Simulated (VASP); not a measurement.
Runs of VASP 6.6.1 on Y. The structure is that of space group P6_3/mmc (No. 194), or close to it. The cells are those of the table. 

```tsv
cell	k mesh	gap on the mesh (eV)	pressure (GPa)	moment (μB)
a = 3.741, b = 3.741, c = 11.998 Å, angles 90.0, 90.0, 120.0°, 4 atoms	11 × 11 × 3	none	-3.8	0.00
a = 3.695, b = 3.695, c = 11.853 Å, angles 90.0, 90.0, 120.0°, 4 atoms	11 × 11 × 3	none	-2.7	0.00
a = 3.452, b = 3.452, c = 11.071 Å, angles 90.0, 90.0, 120.0°, 4 atoms	11 × 11 × 3	none	(a)	0.00
a = 3.602, b = 3.602, c = 11.553 Å, angles 90.0, 90.0, 120.0°, 4 atoms	10 × 10 × 3	none	-0.1	0.00
```

Alike in all rows: task single point; level PBE; potentials or basis VASP PAW PBE potentials, release 64 (Y_sv); spin collinear; cutoff (eV) 520; smearing fermi-dirac 0.05 eV.

Question: Estimate the missing entries.

Answer: (a) 6.0.

Caveats: the cell stands under tension (at least some runs); the cell stands under pressure (at least some runs).

A k mesh can miss the band edges, and the runs leave out spin-orbit coupling on Y.

A gap of «none» marks levels without a gap at the run's occupations.

Time and hardware: 4 timed runs behind this (PBE single point; inputs of 4 atoms) took 4.2 to 7.5 min of wall time each, on one MPI rank of AMD EPYC 9R45 (Zen 5) or Intel Xeon Platinum 8488C (Sapphire Rapids). Launch command: `mpirun -np 1 vasp_std > vasp.out`. The hosts were shared with other jobs, which can slow a run.
